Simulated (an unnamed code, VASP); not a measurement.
# SnGeP6 in VASP and in the unnamed code

```
Sn Ge P
1.0
     7.80402    0.00000    0.00000
    -3.90201    6.75848    0.00000
     0.00000    0.00000    5.51096
Sn Ge P
1 1 6
Direct
  0.00000 0.00000 0.00000
  0.00000 0.00000 0.50000
  0.62694 0.00000 0.00000
  0.00000 0.62694 0.00000
  0.37306 0.37306 0.00000
  0.37306 0.00000 0.00000
  0.00000 0.37306 0.00000
  0.62694 0.62694 0.00000
```

Alike in both runs: functional PBE; k mesh 3 × 3 × 4; occupations gaussian, width 0.2 eV; no spin polarisation.

The unnamed code relaxed the structure, and its values are those at the end. VASP's run is a single point on that final structure, the one shown.

|  | VASP | unnamed code |
| --- | --- | --- |
| version | VASP 6.6.1 | unnamed code |
| potentials or method | VASP PAW PBE potentials, release 64 (Sn_d, Ge_d, P) | scalar-relativistic, plane waves, PAW |
| plane-wave cutoff (eV) | 520 | 420 |
| valence electrons in the cell | 58 | 58 |

The unnamed code gave:

```
gap on the k mesh at the Fermi level (eV) : none
pressure (GPa)                            : 0.2
rms of the force components (eV/Å)        : 0.007
```

Task: Which values does VASP return?

Result: gap on the k mesh at the Fermi level (eV): none; pressure (GPa): 0.1; rms of the force components (eV/Å): 0.043.

A gap of «none» marks a metal or a gap that the smearing closes. The functional is the same, so the differences come from potentials, cutoffs and numerics.

How long it took:

- unnamed code: 86 s of wall time on 1 thread of an Intel Xeon Platinum 8259CL (Skylake/Cascade Lake), started by `dft run input.yaml --threads 1 --pin off --max-ram 2560MiB --backend cpu --events-out ev --progress --plain --runs-dir out`.

Each time is that of a single run on a shared host, so it is rough. The unnamed code's time covers its whole relaxation, of 11 steps. The unnamed code was a development build.
